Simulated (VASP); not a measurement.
Input of a VASP 6.6.1 run:

Contents of INCAR:

```
PREC = Accurate
ENCUT = 400
EDIFF = 1E-6
ISMEAR = -1
SIGMA = 0.05
LREAL = False
LASPH = True
NELM = 120
ALGO = Normal
ISIF = 2
LWAVE = False
LCHARG = False
NBANDS = 30
GGA_COMPAT = False
NELMDL = -8
```

KPOINTS

```
Automatic mesh
0
Gamma
  3 3 1
```

Contents of POSCAR:

```
Al
1.0
    5.7275651202      0.0000002887      0.0000000000
    2.8637823101      4.9602170403      0.0000000000
    0.0000000000      0.0000000000     16.6765370000
Al
12
Direct
    0.1666666667      0.1666666667      0.0599645167
    0.6666666667      0.1666666667      0.0599645167
    0.1666666667      0.6666666667      0.0599645167
    0.6666666667      0.6666666667      0.0599645167
   -0.1666666667      0.3333333333      0.2001775667
    0.3333333333      0.3333333333      0.2001775667
   -0.1666666667      0.8333333333      0.2001775667
    0.3333333333      0.8333333333      0.2001775667
    0.0000000000      0.0000000000      0.3403906167
    0.5000000000      0.0000000000      0.3403906167
    0.0000000000      0.5000000000      0.3403906167
    0.5000000000      0.5000000000      0.3403906167
```

Potentials or basis: VASP PAW LDA potentials, release 64 (Al).

Command:

```bash
$ cat potpaw_LDA.64/Al/POTCAR > POTCAR
$ mpirun -np 1 vasp_std > vasp.out
```

Estimate the band gap on the k mesh.

zero (bands 18 and 19 overlap by 0.10 eV).

What does it give for the largest force?

0.051 eV/Å.

Forces on the atoms (eV/Å):
```
Al   0.000  0.000  0.051
Al   0.000  0.000  0.051
Al   0.000  0.000  0.051
Al   0.000  0.000  0.051
Al   0.000  0.000  0.000
Al   0.000  0.000  0.000
Al   0.000  0.000  0.000
Al   0.000  0.000  0.000
Al   0.000  0.000 -0.051
Al   0.000  0.000 -0.051
Al   0.000  0.000 -0.051
Al   0.000  0.000 -0.051
```

Caveat: the k points lie up to 0.42 Å⁻¹ apart; there is no dipole correction, which matters where the two faces differ.

Cost: the LDA single point behind this (12 atoms in its input) took 42 s on one MPI rank of Intel Xeon 8481C. The host was shared, so the time is rough.
